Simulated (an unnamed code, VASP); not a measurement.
**SiC in VASP and in the unnamed code**

INCAR

```
ALGO = Normal ; EDIFF = 1E-6
ENCUT = 520 ; GGA = CA
ISIF = 2 ; ISMEAR = 0
LASPH = True ; LCHARG = True
LELF = True ; LREAL = False
LVHAR = True ; LWAVE = False
NBANDS = 16 ; NELM = 100
PREC = Accurate ; SIGMA = 0.05
```

KPOINTS

```
k-points
0
Gamma
  12 12 6
```

The input POSCAR:

```
SiC
1.0
    2.9787958993      0.0000000000      0.0000000000
   -1.4893979497      2.5797129215      0.0000000000
    0.0000000000      0.0000000000      5.2802136111
Si C
2 2
Direct
    0.3333333333      0.6666666667      0.0046041256
    0.6666666667      0.3333333333      0.5046041256
    0.3333333333      0.6666666667      0.3803958744
    0.6666666667      0.3333333333      0.8803958744
```

Input for the unnamed code:

```yaml
crystal:
  lattice:
    - [2.9787958993, 0.0, 0.0]
    - [-1.4893979497, 2.5797129215, 0.0]
    - [0.0, 0.0, 5.2802136111]
  atoms:
    - { symbol: Si, position: [0.3333333333, 0.6666666667, 0.0046041256] }
    - { symbol: Si, position: [0.6666666667, 0.3333333333, 0.5046041256] }
    - { symbol: C, position: [0.3333333333, 0.6666666667, 0.3803958744] }
    - { symbol: C, position: [0.6666666667, 0.3333333333, 0.8803958744] }
basis:
  ecutwfc: 520.0
kpoints:
  mp_grid: { grid: [12, 12, 6] }
hamiltonian:
  xc: lda
  pseudopotentials: { kind: paw, paw: { folder: soft_1 } }
scf:
  occupations: { method: gaussian, width: 0.05 }
output:
  forces: true
  stress: true
  eigenvalues: true
```

Alike in both runs: task single point; functional LDA; k mesh 12 × 12 × 6; occupations gaussian, width 0.05 eV; no spin polarisation.

|  | VASP | unnamed code |
| --- | --- | --- |
| version | VASP 6.6.1 | unnamed code |
| potentials or method | VASP PAW LDA potentials, release 64 (Si, C), cutoff 520 eV | scalar-relativistic, plane waves, PAW |
| valence electrons in the cell | 16 | 16 |

The unnamed code gave:

- gap on the k mesh at the Fermi level (eV): 1.83
- least direct gap on the mesh (eV): 4.38
- pressure (GPa): 2.0
- traceless stress, the component that is largest in VASP (GPa): -27.96
- rms of the force components (eV/Å): 0.297

Q: Which values does VASP return?

A: gap on the k mesh at the Fermi level (eV): 1.81; least direct gap on the mesh (eV): 4.36; pressure (GPa): 2.4; traceless stress, the component that is largest in VASP (GPa): -28.10; rms of the force components (eV/Å): 0.299.

LDA's correlation is that of Perdew and Zunger in VASP and of Perdew and Wang (1992) in the unnamed code. Atom by atom the forces differ by 0.003 eV/Å (rms over components).

How long it took:

|  | VASP | unnamed code |
| --- | --- | --- |
| wall time | not given | 9.3 s |
| run on | 1 core | 1 thread |
| processor | Intel Xeon 6975P-C (Granite Rapids) | Arm Neoverse N1 |
| launch command | `mpirun -np 1 vasp_std > vasp.out` | `dft run input.yaml --threads 1 --pin off --max-ram 2048MiB --backend cpu --events-out ev --progress --plain --runs-dir out` |

Each time is that of a single run on a host shared with other jobs, which can slow it. A time includes anything else that the run computed. The unnamed code was a development build. These times show the scale of the cost.
